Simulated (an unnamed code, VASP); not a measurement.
SnTe: VASP beside the unnamed code

File INCAR:

```
PREC = Accurate
ENCUT = 500
EDIFF = 1E-6
ISMEAR = 0
SIGMA = 0.15
LREAL = False
LASPH = True
NELM = 120
ALGO = Normal
ISIF = 2
LWAVE = False
LCHARG = True
GGA = CA
LELF = True
LVHAR = True
NBANDS = 17
GGA_COMPAT = False
```

KPOINTS

```
Automatic mesh
0
Gamma
  12 12 12
```

Contents of POSCAR:

```
SnTe
1.0
    0.0000000000      3.6111460000      3.6111460000
    3.6111460000      0.0000000000      3.6111460000
    3.6111460000      3.6111460000      0.0000000000
Sn Te
1 1
Direct
    0.0000000000      0.0000000000      0.0000000000
    0.7500000000      0.7500000000      0.7500000000
```

Input for the unnamed code:

```yaml
crystal:
  lattice:
    - [0.0, 3.611146, 3.611146]
    - [3.611146, 0.0, 3.611146]
    - [3.611146, 3.611146, 0.0]
  atoms:
    - { symbol: Sn, position: [0.0, 0.0, 0.0] }
    - { symbol: Te, position: [0.75, 0.75, 0.75] }
basis:
  ecutwfc: 420
kpoints:
  mp_grid: { grid: [12, 12, 12] }
hamiltonian:
  xc: lda
scf:
  occupations: { method: gaussian, width: 0.15 }
output:
  forces: true
  stress: true
  eigenvalues: true
```

Alike in both runs: task single point; functional LDA; k mesh 12 × 12 × 12; occupations gaussian, width 0.15 eV; no spin polarisation.

|  | VASP | unnamed code |
| --- | --- | --- |
| version | VASP 6.6.1 | unnamed code |
| potentials or method | VASP PAW LDA potentials, release 64 (Sn_d, Te) | scalar-relativistic, plane waves, PAW |
| plane-wave cutoff (eV) | 500 | 420 |
| valence electrons in the cell | 20 | 30 |

|  | VASP | unnamed code | unnamed code less VASP |
| --- | --- | --- | --- |
| gap on the k mesh at the Fermi level (eV) | none | none | - |
| pressure (GPa) | -2.2 | -2.2 | -0.03 |

LDA's correlation is that of Perdew and Zunger in VASP and of Perdew and Wang (1992) in the unnamed code. A gap of «none» marks a metal or a gap that the smearing closes. VASP's potentials hold 20 valence electrons a cell and the unnamed code's 30, so a difference there can come from the potentials and not from the codes.

Neither program's run includes spin-orbit coupling.
